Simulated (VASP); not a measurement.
Input of a VASP 6.6.1 run:

File INCAR:

```
PREC = Accurate
ENCUT = 500
EDIFF = 1E-6
ISMEAR = 0
SIGMA = 0.1
LREAL = F
LASPH = T
NELM = 120
ALGO = Normal
ISIF = 2
LWAVE = F
LCHARG = F
GGA = B5
ALDAX = 1.0
AGGAX = 1.0
AGGAC = 1.0
ALDAC = 0.0
NBANDS = 10
GGA_COMPAT = F
```

Contents of KPOINTS:

```
Automatic mesh
0
Gamma
  6 6 6
```

Contents of POSCAR:

```
K
1.0
   -2.6180000000      2.6180000000      2.6180000000
    2.6180000000     -2.6180000000      2.6180000000
    2.6180000000      2.6180000000     -2.6180000000
K
1
Direct
    0.0000000000      0.0000000000      0.0000000000
```

Potentials or basis: VASP PAW PBE potentials, release 64 (K_sv).

The run is started by

```bash
$ cat potpaw_PBE.64/K_sv/POTCAR > POTCAR
$ mpirun -np 1 vasp_std > vasp.out
```

(1) What does it give for the pressure?

(2) Estimate the band gap on the k mesh.

## Answers

(1) 0.2 GPa.

(2) zero (an odd number of electrons rules out a gap without spin polarisation).

Caveat: the PAW data sets were made with another functional, which shifts forces and pressure a little.

Timing: the BLYP single point behind this took 20 s (wall time) on one MPI rank of AMD EPYC 7R13 (Zen 3). The host was shared, so the time is rough.
